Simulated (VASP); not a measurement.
Here is a VASP 6.6.1 calculation.

The input INCAR:

```
SYSTEM = SiGe3O8
PREC = Accurate
ENCUT = 600
EDIFF = 1E-6
ISMEAR = 0
SIGMA = 0.1
LREAL = .False.
LASPH = .True.
NELM = 120
ALGO = Normal
ISIF = 2
LWAVE = .False.
LCHARG = .True.
GGA = PE
LELF = .True.
LVHAR = .True.
NBANDS = 59
GGA_COMPAT = .False.
```

Contents of KPOINTS:

```
Automatic mesh
0
Gamma
  4 4 4
  0 0 0
```

Contents of POSCAR:

```
SiGe3O8
1.0
    5.0533211304      0.0000000000      0.0000000000
    0.0000000000      5.0533211304      0.0000000000
    0.0000000000      0.0000000000      7.6058854872
Si Ge O
1 3 8
Direct
    0.5000000000      0.5000000000      0.0000000000
    0.5000000000      0.0000000000      0.7572520900
    0.0000000000      0.5000000000      0.2427479100
    0.0000000000      0.0000000000      0.5000000000
    0.2493495341      0.8511253003      0.6290905085
    0.7395063805      0.3676329795      0.1162844977
    0.8511253003      0.7506504659      0.3709094915
    0.3676329795      0.2604936195      0.8837155023
    0.1488746997      0.2493495341      0.3709094915
    0.6323670205      0.7395063805      0.8837155023
    0.7506504659      0.1488746997      0.6290905085
    0.2604936195      0.6323670205      0.1162844977
```

Potentials or basis: VASP PAW PBE potentials, release 64 (Si, Ge_d, O).

The run is started by

```bash
$ cat potpaw_PBE.64/Si/POTCAR potpaw_PBE.64/Ge_d/POTCAR potpaw_PBE.64/O/POTCAR > POTCAR
$ mpirun -np 1 vasp_std > vasp.out
```

Predict the pressure.

-0.4 GPa.

What does it give for the largest force?

0.056 eV/Å.

Predict the band gap on the k mesh.

3.94 eV (least direct gap 3.97 eV).

Forces on the atoms (eV/Å):
```
Si   0.000  0.000  0.000
Ge   0.000  0.000 -0.011
Ge   0.000  0.000  0.011
Ge   0.000  0.000  0.000
O   -0.012  0.053  0.006
O    0.029  0.036  0.032
O    0.053  0.012 -0.006
O    0.036 -0.029 -0.032
O   -0.053 -0.012 -0.006
O   -0.036  0.029 -0.032
O    0.012 -0.053  0.006
O   -0.029 -0.036  0.032
```

A k mesh can miss the band edges.

The PBE single point behind this (12 atoms in its input) needed 7.7 min on one MPI rank of virtual AMD Turin. The host was shared with other jobs, which can slow a run.
